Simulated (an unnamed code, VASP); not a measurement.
## One calculation of CaSe, two programs

The input INCAR:

```
PREC = Accurate ; ENCUT = 520
EDIFF = 1E-7 ; ISMEAR = 0
SIGMA = 0.05 ; LREAL = F
LASPH = T ; NELM = 60
ALGO = Normal ; ISIF = 2
LWAVE = F ; LCHARG = F
NBANDS = 15
```

The input KPOINTS:

```
regular mesh
0
Gamma
  6 6 6
```

Contents of POSCAR:

```
CaSe
1.0
    0.0000000000      3.3000000000      3.3000000000
    3.3000000000      0.0000000000      3.3000000000
    3.3000000000      3.3000000000      0.0000000000
Ca Se
1 1
Direct
    0.0000000000      0.0000000000      0.0000000000
    0.8484119777      0.7171960074      0.7171960074
```

Input for the unnamed code:

```yaml
crystal:
  lattice:
    - [0.0, 3.3, 3.3]
    - [3.3, 0.0, 3.3]
    - [3.3, 3.3, 0.0]
  atoms:
    - { symbol: Ca, position: [0.0, 0.0, 0.0] }
    - { symbol: Se, position: [0.8484119777, 0.7171960074, 0.7171960074] }
basis:
  ecutwfc: 420
kpoints:
  mp_grid: { grid: [6, 6, 6] }
hamiltonian:
  xc: lda
scf:
  occupations: { method: gaussian, width: 0.05 }
output:
  forces: true
  stress: true
  eigenvalues: true
```

Change from the starting cell: all Se atoms moved -0.375 Å, as atom 2 towards its neighbour atom 1 (Ca) at 2.858 Å.

Alike in both runs: task single point; functional LDA; k mesh 6 × 6 × 6; occupations gaussian, width 0.05 eV; no spin polarisation.

```csv
,VASP,unnamed code
version,VASP 6.6.1,unnamed code
potentials or method,"VASP PAW LDA potentials, release 64 (Ca_sv, Se), cutoff 520 eV","scalar-relativistic, plane waves, PAW"
valence electrons in the cell,16,26
```

The unnamed code gave:

| Quantity | Value |
| --- | --- |
| gap on the k mesh at the Fermi level (eV) | 2.51 |
| least direct gap on the mesh (eV) | 2.51 |
| pressure (GPa) | -1.7 |
| traceless stress, the component that is largest in VASP (GPa) | 1.35 |
| rms of the force components (eV/Å) | 0.372 |

Q: What did VASP give for the same quantities?

A: gap on the k mesh at the Fermi level (eV): 2.52; least direct gap on the mesh (eV): 2.52; pressure (GPa): -1.6; traceless stress, the component that is largest in VASP (GPa): 1.41; rms of the force components (eV/Å): 0.378.

LDA's correlation is that of Perdew and Zunger in VASP and of Perdew and Wang (1992) in the unnamed code. Atom by atom the forces differ by 0.006 eV/Å (rms over components). VASP's potentials hold 16 valence electrons a cell and the unnamed code's 26, so a difference there can come from the potentials and not from the codes.

Cost of the runs:

- unnamed code: 2.4 s of wall time on 1 thread (processor not recorded), started by `dft run input.yaml --threads 1 --pin off --max-ram 1228MiB --backend cpu --events-out ev --progress --plain --runs-dir out`.

Each time is that of a single run on a host shared with other jobs, which can slow it. A time includes anything else that the run computed. The unnamed code was a development build.
